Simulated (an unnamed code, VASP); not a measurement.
# One calculation of MgSe, two programs

Contents of INCAR:

```
ALGO = Normal
EDIFF = 1E-6
ENCUT = 600
GGA = PE
GGA_COMPAT = False
ISIF = 2
ISMEAR = 0
LASPH = True
LCHARG = True
LELF = True
LREAL = False
LVHAR = True
LWAVE = False
NBANDS = 11
NELM = 120
PREC = Accurate
SIGMA = 0.01
```

Contents of KPOINTS:

```
k-points
0
Gamma
  4 4 4
```

Contents of POSCAR:

```
MgSe
1.0
   -0.0239500000      2.7432000000      2.7756300000
    2.7058000000      0.0289900000      2.7227000000
    2.7549200000      2.7393800000     -0.0201300000
Mg Se
1 1
Direct
    0.0570760034      0.9894981909      0.9647354345
    0.4749600000      0.5409400000      0.4597600000
```

Input for the unnamed code:

```yaml
crystal:
  lattice:
    - [-0.02395, 2.7432, 2.77563]
    - [2.7058, 0.02899, 2.7227]
    - [2.75492, 2.73938, -0.02013]
  atoms:
    - { symbol: Mg, position: [0.05707600335372673, 0.9894981908795226, 0.9647354344948345] }
    - { symbol: Se, position: [0.47496, 0.54094, 0.45976] }
basis:
  ecutwfc: 540.0
  xc_grid: 2
kpoints:
  mp_grid:
    grid: [4, 4, 4]
hamiltonian:
  xc: pbe
scf:
  convergence:
    dr2_threshold: 1.0e-09
  occupations:
    method: fixed
output:
  forces: true
  stress: true
```

Alike in both runs: task single point; functional PBE; k mesh 4 × 4 × 4; no spin polarisation.

|  | VASP | unnamed code |
| --- | --- | --- |
| version | VASP 6.6.1 | unnamed code |
| potentials or method | VASP PAW PBE potentials, release 64 (Mg, Se), cutoff 600 eV | plane waves, PAW |
| occupations | gaussian, width 0.01 eV | fixed |
| valence electrons in the cell | 8 | 26 |

VASP gave:

* pressure (GPa): 3.2
* traceless stress, the component that is largest in VASP (GPa): 3.41
* rms of the force components (eV/Å): 0.455

Q: What did the unnamed code give for the same quantities?

A: Pressure (GPa): 3.3; traceless stress, the component that is largest in VASP (GPa): 3.40; rms of the force components (eV/Å): 0.453.

Atom by atom the forces differ by 0.002 eV/Å (rms over components). VASP's potentials hold 8 valence electrons a cell and the unnamed code's 26, so a difference there can come from the potentials and not from the codes. The unnamed code's warnings: stress scf threshold loose.

The k mesh is coarse, so the values compare programs but aren't converged.
